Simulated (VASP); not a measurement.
# CdTe: single point with PBEsol

System: CdTe, a wire with vacuum.

```
CELL_PARAMETERS angstrom
17.80000 0.00000 0.00000
0.00000 18.10000 0.00000
0.00000 0.00000 8.03386
ATOMIC_POSITIONS crystal
Cd 0.73535 0.50000 0.66667
Cd 0.61768 0.70045 0.66667
Cd 0.70382 0.61573 0.16667
Cd 0.38232 0.70045 0.66667
Cd 0.50000 0.73145 0.16667
Cd 0.26465 0.50000 0.66667
Cd 0.29618 0.61573 0.16667
Cd 0.38232 0.29955 0.66667
Cd 0.29618 0.38427 0.16667
Cd 0.61768 0.29955 0.66667
Cd 0.50000 0.26855 0.16667
Cd 0.70382 0.38427 0.16667
Te 0.72718 0.62899 0.83333
Te 0.76232 0.50000 0.33333
Te 0.50000 0.75797 0.83333
Te 0.63116 0.72341 0.33333
Te 0.27282 0.62899 0.83333
Te 0.36884 0.72341 0.33333
Te 0.27282 0.37101 0.83333
Te 0.23768 0.50000 0.33333
Te 0.50000 0.24203 0.83333
Te 0.36884 0.27659 0.33333
Te 0.72718 0.37101 0.83333
Te 0.63116 0.27659 0.33333
```

- Program: VASP 6.6.1
- Task: single point
- Functional: PBEsol
- Potentials or basis: VASP PAW PBE potentials, release 64 (Cd, Te)
- Cutoff: 520 eV
- k mesh: 1 × 1 × 6
- Occupations: gaussian, width 0.05 eV
- Spin: no spin polarisation

```json
{
 "Largest force": "0.538 eV/Å",
 "Band gap on the k mesh": "1.64 eV"
}
```

Forces on the atoms (eV/Å):
```
Cd  -0.259  0.000 -0.063
Cd  -0.129 -0.224 -0.063
Cd  -0.224 -0.128 -0.063
Cd   0.129 -0.224 -0.063
Cd   0.000 -0.260 -0.063
Cd   0.259  0.000 -0.063
Cd   0.224 -0.128 -0.063
Cd   0.129  0.224 -0.063
Cd   0.224  0.128 -0.063
Cd  -0.129  0.224 -0.063
Cd   0.000  0.260 -0.063
Cd  -0.224  0.128 -0.063
Te   0.464  0.262  0.063
Te   0.534  0.000  0.063
Te   0.000  0.524  0.063
Te   0.256  0.458  0.063
Te  -0.464  0.262  0.063
Te  -0.256  0.458  0.063
Te  -0.464 -0.262  0.063
Te  -0.534  0.000  0.063
Te   0.000 -0.524  0.063
Te  -0.256 -0.458  0.063
Te   0.464 -0.262  0.063
Te   0.256 -0.458  0.063
```

Levels at points of the mesh, in eV from the valence-band top:
```csv
k point,band 105,band 106,band 107,band 108,band 109,band 110,band 111,band 112
"(0.00, 0.00, 0.00)",-0.15,-0.15,-0.01,0.00,1.64,2.39,2.39,2.85
"(0.00, 0.00, 0.50)",-0.42,-0.42,-0.22,-0.22,2.85,2.85,2.93,2.93
```

Wall time 3.8 min on 1 × NVIDIA H100 80GB with 1 thread of Intel(R) Xeon(R) Platinum 8481C CPU @ 2.70GHz (Sapphire Rapids), with other jobs on the host, peak memory 2.6 GiB.

Caveat: the PAW data sets were made with another functional, which shifts forces and pressure a little; spin-orbit coupling is left out, which moves the levels of the heavy elements.
